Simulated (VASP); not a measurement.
## Co: single point with PBEsol

Crystal: Co.

```
CELL_PARAMETERS angstrom
2.45747 0.00000 0.00000
-1.22874 2.12824 0.00000
0.00000 0.00000 3.96447
ATOMIC_POSITIONS crystal
Co 0.66667 0.33333 0.75000
Co 0.33333 0.66667 0.25000
```

```yaml
Program: VASP 6.6.1
Task: single point
Functional: PBEsol
Potentials_or_basis: VASP PAW PBE potentials, release 64 (Co_sv)
Cutoff: 690 eV
k_mesh: 12 × 12 × 7
Occupations: fermi-dirac, width 0.05 eV
Spin: collinear spin, ferromagnetic start
Starting_moments: "[2.0, 2.0] μB"
Dipole_correction: no
Further_INCAR_settings: ALGO = Normal; EDIFF = 1e-06; NBANDS = 28
```

```
Pressure                                              : -1.6 GPa
Net moment                                            : 3.13 μB per cell
Site moments                                          : Co +1.62 μB
Valence electrons inside the program's atomic spheres : Co 15.09
```

Levels at points of the mesh, in eV from the Fermi level:
Spin up:
```
           k point  band 16  band 17  band 18  band 19  band 20  band 21  band 22  band 23
(0.00, 0.00, 0.00)    -1.91    -1.91    -0.71    -0.71    -0.20     6.77    22.13    25.06
(0.50, 0.00, 0.00)    -0.58    -0.46    -0.41     1.41     3.51     9.98    10.67    13.10
```
Spin down:
| k point | band 11 | band 12 | band 13 | band 14 | band 15 | band 16 | band 17 | band 18 | band 19 | band 20 |
| --- | --- | --- | --- | --- | --- | --- | --- | --- | --- | --- |
| (0.00, 0.00, 0.00) | -1.06 | -1.05 | -1.05 | -0.65 | -0.65 | -0.21 | -0.21 | -0.18 | 1.11 | 1.11 |
| (0.50, 0.00, 0.00) | -3.50 | -1.99 | -1.23 | -1.12 | -0.67 | 1.25 | 1.40 | 1.43 | 2.68 | 4.51 |

Wall time 2.8 min on 1 thread of AMD EPYC 7R43 64-Core Processor (Zen 3), with other jobs on the host, peak memory 0.19 GiB.

Caveat: the PAW data sets were made with another functional, which shifts forces and pressure a little.
